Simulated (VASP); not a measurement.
Here is a VASP 6.6.1 calculation.

POSCAR

```
SnS2
1.0
    3.6607548065      0.0000000000      0.0000000000
   -1.8303774033      3.1703066595      0.0000000000
    0.0000000000      0.0000000000      6.2002520912
Sn S
1 2
Direct
    0.0000000000      0.0000000000      0.0000000000
    0.3333333333      0.6666666667      0.2368312868
    0.6666666667      0.3333333333      0.7631687132
```

INCAR.step1

```
SYSTEM = SnS2
PREC = Accurate
ENCUT = 550
ISMEAR = 0
SIGMA = 0.01
LREAL = .FALSE.
LASPH = .TRUE.
NELM = 200
MAGMOM = 0 0 0 0 0 0 0 0 0
LSORBIT = .TRUE.
GGA_COMPAT = .FALSE.
NBANDS = 39
GGA = PE
ALGO = Normal
EDIFF = 1E-5
LWAVE = .TRUE.
LCHARG = .FALSE.
```

Contents of INCAR.step2:

```
SYSTEM = SnS2
PREC = Accurate
ENCUT = 550
EDIFF = 1E-6
ISMEAR = 0
SIGMA = 0.01
LREAL = .FALSE.
LASPH = .TRUE.
NELM = 200
ALGO = Normal
ISIF = 2
LWAVE = .FALSE.
LCHARG = .TRUE.
MAGMOM = 0 0 0 0 0 0 0 0 0
LORBIT = 11
LSORBIT = .TRUE.
GGA_COMPAT = .FALSE.
LORBMOM = .TRUE.
METAGGA = R2SCAN
LMIXTAU = .TRUE.
LVHAR = .TRUE.
NBANDS = 39
ISTART = 1
```

KPOINTS

```
Automatic mesh
0
G
  12 12 4
  0 0 0
```

Potentials or basis: VASP PAW PBE potentials, release 64 (Sn_d, S).

Command:

```bash
$ cat potpaw_PBE.64/Sn_d/POTCAR potpaw_PBE.64/S/POTCAR > POTCAR
$ cp INCAR.step1 INCAR
$ mpirun -np 1 vasp_ncl > vasp.out
$ cp INCAR.step2 INCAR
$ mpirun -np 1 vasp_ncl > vasp.out
```

Q: What does it give for the pressure?

A: 0.3 GPa.

Q: What does it give for the largest force?

A: 0.038 eV/Å.

Q: Predict the net moment.

A: 0.00 μB per cell.

Stress tensor (GPa, compression positive):
```
 0.46  0.00  0.00
 0.00  0.46  0.00
 0.00  0.00 -0.09
```

Caveat: the cell differs from its parent crystal (uniaxial z strain +4.0%); the PAW data sets were made with another functional, which shifts forces and pressure a little.

The r2SCAN single point with spin-orbit coupling behind this (3 atoms in its input) took 26 min of wall time on one MPI rank of Intel Xeon Platinum 8488C (Sapphire Rapids). The host was shared with other jobs.
